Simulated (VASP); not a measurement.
TiPd:

```xyz
2
Lattice="3.1800 0.0000 0.0000 0.0000 3.1800 0.0000 0.0000 0.0000 3.1800" Properties=species:S:1:pos:R:3 pbc="T T T"
Ti    1.5900    1.5900    1.5900
Pd    0.0000    0.0000    0.0000
```

```yaml
Program: VASP 6.6.1
Task: relaxation of cell and atoms
Functional: PBEsol
Potentials_or_basis: VASP PAW PBE potentials, release 64 (Ti_sv, Pd)
Cutoff: 500 eV
k_mesh: 16 × 16 × 16
Occupations: methfessel-paxton, width 0.1 eV
Spin: no spin polarisation
```

At the start: pressure -7.0 GPa; volume 16.08 Å³/atom.

How do energy, volume and symmetry change on relaxing?

Over 3 steps the energy falls by 16.5 meV/atom and the volume is 15.37 Å³/atom (-4.4 %); space group Pm-3m (No. 221, to 0.1 Å) before and after.

The path:
```csv
step,energy change (eV),largest force (eV/Å),pressure (GPa),volume (Å³)
1,0.0000,0.0000,-7.04,32.16
2,0.0247,0.0000,11.23,28.98
3,-0.0330,0.0000,-0.10,30.74
```

Final structure:
```
CELL_PARAMETERS angstrom
3.13241 0.00000 0.00000
0.00000 3.13241 0.00000
0.00000 0.00000 3.13241
ATOMIC_POSITIONS crystal
Ti 0.50000 0.50000 0.50000
Pd 0.00000 0.00000 0.00000
```

Caveat: the PAW data sets were made with another functional, which shifts forces and pressure a little.

The PBEsol cell relaxation behind this (2 atoms in its input) took 2.8 min of wall time on one MPI rank of Intel Xeon 8481C. Launch command: `mpirun -np 1 vasp_std > vasp.out`. The host was shared, so the time is rough.
